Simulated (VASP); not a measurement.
Wanted: the native input for a VASP 6.6.1 run.

```yaml
Task: single point
Functional: PBE
Potentials_or_basis: VASP PAW PBE potentials, release 64 (V_sv, N)
Cutoff: 520 eV
k_mesh: 16 × 16 × 16
Occupations: gaussian, width 0.15 eV
Spin: no spin polarisation
Dipole_correction: no
Further_INCAR_settings: ALGO = Normal; EDIFF = 1e-07; NBANDS = 32
```

The structure of VN2 lies in POSCAR:

```
VN2
1.0
   -2.0995152647      2.0995152647      2.3600290217
    2.0995152647     -2.0995152647      2.3600290217
    2.0995152647      2.0995152647     -2.3600290217
V N
2 4
Direct
    0.2500000000      0.2500000000      0.0000000000
    0.7500000000      0.7500000000      0.0000000000
    0.1135731475      0.6135731475      0.7271462950
    0.6135731475      0.8864268525      0.5000000000
    0.8864268525      0.3864268525      0.2728537050
    0.3864268525      0.1135731475      0.5000000000
```

This cell differs from its parent crystal: strain -0.025 along x and y, -0.050 along z.

These files were run (other wordings do the same):

INCAR

```
ALGO     = Normal         # electronic algorithm
EDIFF    = 1E-7           # SCF threshold, eV
ENCUT    = 520            # plane-wave cutoff, eV
GGA      = PE             # functional
ISIF     = 2              # what is computed and relaxed
ISMEAR   = 0              # smearing method
LASPH    = T              # aspherical terms in the spheres
LCHARG   = T              # write CHGCAR
LELF     = T              # ELF
LREAL    = F              # projectors in reciprocal space
LVHAR    = T            
LWAVE    = F              # write WAVECAR
NBANDS   = 32             # bands
NELM     = 60             # most SCF steps
PREC     = Accurate       # precision mode
SIGMA    = 0.15           # smearing width, eV
```

KPOINTS

```
k-points
0
Gamma
  16 16 16
```

Potentials or basis: VASP PAW PBE potentials, release 64 (V_sv, N).

Command:

```console
$ cat potpaw_PBE.64/V_sv/POTCAR potpaw_PBE.64/N/POTCAR > POTCAR
$ mpirun -np 1 vasp_std > vasp.out
```

It gave:

```
Pressure               : 41.9 GPa
Largest force          : 0.775 eV/Å
Band gap on the k mesh : zero (bands 23 and 24 overlap by 0.53 eV)
```

Caveat: the cell differs from its parent crystal (strain -0.025 along x and y, -0.050 along z); the stress differs along the axes, from 38 to 49 GPa; the run has no spin polarisation.

Run time: 4.9 min on 1 thread of AMD EPYC 9R45 96-Core Processor (Zen 5), with other jobs on the host, peak memory 0.41 GiB.
